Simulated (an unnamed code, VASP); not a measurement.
# GaAs: VASP beside the unnamed code

```
Ga As
1.0
     0.00000    2.87509    2.87509
     2.87509    0.00000    2.87509
     2.87509    2.87509    0.00000
Ga As
1 1
Direct
  0.00000 0.00000 0.00000
  0.75000 0.75000 0.75000
```

Alike in both runs: task relaxation of cell and atoms; functional LDA; k mesh 10 × 10 × 10; occupations gaussian, width 0.1 eV; no spin polarisation.

|  | VASP | unnamed code |
| --- | --- | --- |
| version | VASP 6.6.1 | unnamed code |
| potentials or method | VASP PAW LDA potentials, release 64 (Ga_d, As), cutoff 600 eV | scalar-relativistic, plane waves, PAW |
| valence electrons in the cell | 18 | 28 |

The unnamed code gave:

```
gap on the k mesh at the Fermi level, each at its own relaxed structure (eV) : 0.49
relaxed volume (Å³/atom)                                                     : 21.99
relaxed cell length with the largest relative difference (Å)                 : 3.962
```

Problem. What did VASP give for the same quantities?

Solution. gap on the k mesh at the Fermi level, each at its own relaxed structure (eV): 0.50; relaxed volume (Å³/atom): 22.09; relaxed cell length with the largest relative difference (Å): 3.968.

LDA's correlation is that of Perdew and Zunger in VASP and of Perdew and Wang (1992) in the unnamed code. VASP's potentials hold 18 valence electrons a cell and the unnamed code's 28, so a difference there can come from the potentials and not from the codes.

Cost of the runs:

|  | VASP | unnamed code |
| --- | --- | --- |
| wall time | not given | 5.6 s |
| run on | 1 core | 4 threads |
| processor | Intel Xeon Platinum 8259CL (Skylake/Cascade Lake) | Arm Neoverse V2 |
| launch command | `mpirun -np 1 vasp_std > vasp.out` | `dft run input.yaml --threads 4 --pin off --max-ram 10240MiB --backend cpu --events-out ev --progress --plain --runs-dir out` |

Each time is that of a single run on a shared host, so it is rough. The unnamed code's time covers its whole relaxation, of 5 steps. The unnamed code was a development build. These times show the scale of the cost.
